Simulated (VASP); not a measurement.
CoSi2, 3 atoms in the cell. The structure is cubic, space group Fm-3m (No. 225). The conventional cell has a = 5.315 Å, b = 5.315 Å, c = 5.315 Å, α = 90.00°, β = 90.00°, γ = 90.00°. Within 3.0 Å of Co (site symmetry m-3m) lie 8 Si at 2.30 Å. Si (site symmetry -43m) has 4 Co at 2.30 Å and 6 Si at 2.66 Å within 3.0 Å. 

- Program: VASP 6.6.1
- Task: single point
- Functional: r2SCAN
- Potentials or basis: VASP PAW PBE potentials, release 64 (Co, Si)
- Cutoff: 520 eV
- k mesh: 14 × 14 × 14
- Occupations: gaussian, width 0.05 eV
- Spin: no spin polarisation
- Dipole correction: no
- Further INCAR settings: ALGO = Normal; EDIFF = 1e-06; NBANDS = 16

Potentials or basis: VASP PAW PBE potentials, release 64 (Co, Si).

Command:

```sh
$ cat potpaw_PBE.64/Co/POTCAR potpaw_PBE.64/Si/POTCAR > POTCAR
$ cp INCAR.step1 INCAR
$ mpirun -np 1 vasp_std > vasp.out
$ cp INCAR.step2 INCAR
$ mpirun -np 1 vasp_std > vasp.out
```

Hardware: 1 thread of AMD EPYC 9R45 96-Core Processor (Zen 5) (shared host).

How long does it take, and how much memory?

Run time: 2.4 min on 1 thread of AMD EPYC 9R45 96-Core Processor (Zen 5), on a shared host, peak memory 0.17 GiB. Counts: k points 104.
